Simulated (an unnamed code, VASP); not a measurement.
**One calculation of Ag, two programs**

INCAR

```
ALGO     = Normal         # electronic algorithm
EDIFF    = 1E-7           # SCF threshold, eV
ENCUT    = 520            # plane-wave cutoff, eV
GGA      = CA             # functional
ISIF     = 2              # what is computed and relaxed
ISMEAR   = 0              # smearing method
LASPH    = T              # aspherical terms in the spheres
LCHARG   = F              # write CHGCAR
LREAL    = F              # projectors in reciprocal space
LWAVE    = F              # write WAVECAR
NBANDS   = 12             # bands
NELM     = 80             # most SCF steps
PREC     = Accurate       # precision mode
SIGMA    = 0.6            # smearing width, eV
```

Contents of KPOINTS:

```
k-points
0
Gamma
  13 13 13
```

The input POSCAR:

```
Ag
1.0
    0.0000000000      1.9996579419      1.9996579419
    1.9996579419      0.0000000000      1.9996579419
    1.9996579419      1.9996579419      0.0000000000
Ag
1
Direct
    0.0000000000      0.0000000000      0.0000000000
```

Input for the unnamed code:

```yaml
crystal:
  lattice:
    - [0.0, 1.9996579419, 1.9996579419]
    - [1.9996579419, 0.0, 1.9996579419]
    - [1.9996579419, 1.9996579419, 0.0]
  atoms:
    - { symbol: Ag, position: [0.0, 0.0, 0.0] }
hamiltonian:
  xc: lda
  pseudopotentials:
    kind: paw
    paw:
      Ag: "pseudopotentials/Ag.paw"
basis:
  ecutwfc: 420
  fft_grid_basis: typed
kpoints:
  mp_grid: { grid: [13, 13, 13], shift: [0, 0, 0] }
magnetization:
  spin_polarized: false
scf:
  occupations: { method: gaussian, width: 0.6 }
  lower_state_search: "off"
output:
  stress: true
  write_density: true
  write_potential: true
  elf: true
  volumetric_format: npy
```

Alike in both runs: task single point; functional LDA; k mesh 13 × 13 × 13; occupations gaussian, width 0.6 eV; no spin polarisation.

|  | VASP | unnamed code |
| --- | --- | --- |
| version | VASP 6.6.1 | unnamed code |
| potentials or method | VASP PAW LDA potentials, release 64 (Ag), cutoff 520 eV | plane waves (420 eV) with PAW, scalar-relativistic |
| valence electrons in the cell | 11 | 19 |

```csv
,VASP,unnamed code,unnamed code less VASP
pressure (GPa),0.4,0.3,-0.15
```

LDA's correlation is that of Perdew and Zunger in VASP and of Perdew and Wang (1992) in the unnamed code. VASP's potentials hold 11 valence electrons a cell and the unnamed code's 19, so a difference there can come from the potentials and not from the codes.

Time and hardware:

- unnamed code: 0.77 s of wall time on 2 threads of an Intel Xeon 6975P-C (Granite Rapids), started by `dft run input.yaml --threads 2 --pin off --max-ram 5120MiB --backend cpu --events-out ev --progress --plain --runs-dir out`.

Each time is that of a single run on a host shared with other jobs, which can slow it. A time includes anything else that the run computed. The unnamed code was a development build. These times show the scale of the cost.
